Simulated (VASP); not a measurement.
A run of VASP 6.6.1:

POSCAR

```
TiPd
1.0
    3.1323000000      0.0000000000      0.0000000000
    0.0000000000      3.1323000000      0.0000000000
    0.0000000000      0.0000000000      3.1800000000
Ti Pd
1 1
Direct
    0.5000000000      0.5000000000      0.5000000000
    0.0000000000      0.0000000000      0.0000000000
```

The input INCAR.step1:

```
PREC = Accurate
ENCUT = 520
ISMEAR = 0
SIGMA = 0.15
LREAL = False
LASPH = True
NELM = 80
NBANDS = 18
GGA = PE
ALGO = Normal
EDIFF = 1E-4
LWAVE = True
LCHARG = False
```

INCAR.step2

```
PREC = Accurate
ENCUT = 520
EDIFF = 1E-7
ISMEAR = 0
SIGMA = 0.15
LREAL = False
LASPH = True
NELM = 80
ALGO = Normal
ISIF = 2
LWAVE = False
LCHARG = False
METAGGA = R2SCAN
LMIXTAU = True
NBANDS = 18
ISTART = 1
```

The input KPOINTS:

```
Automatic mesh
0
Gamma
  16 16 16
```

Potentials or basis: VASP PAW PBE potentials, release 64 (Ti_sv, Pd).

The run is started by

```bash
$ cat potpaw_PBE.64/Ti_sv/POTCAR potpaw_PBE.64/Pd/POTCAR > POTCAR
$ cp INCAR.step1 INCAR
$ mpirun -np 1 vasp_std > vasp.out
$ cp INCAR.step2 INCAR
$ mpirun -np 1 vasp_std > vasp.out
```

Hardware: 1 thread of Intel Xeon 8259CL, on a shared host.

Problem. How long does it take, and how much memory?

Solution. Run time: 12 min on 1 thread of Intel Xeon 8259CL, with other jobs on the host, peak memory 0.35 GiB. Counts: k points 405.
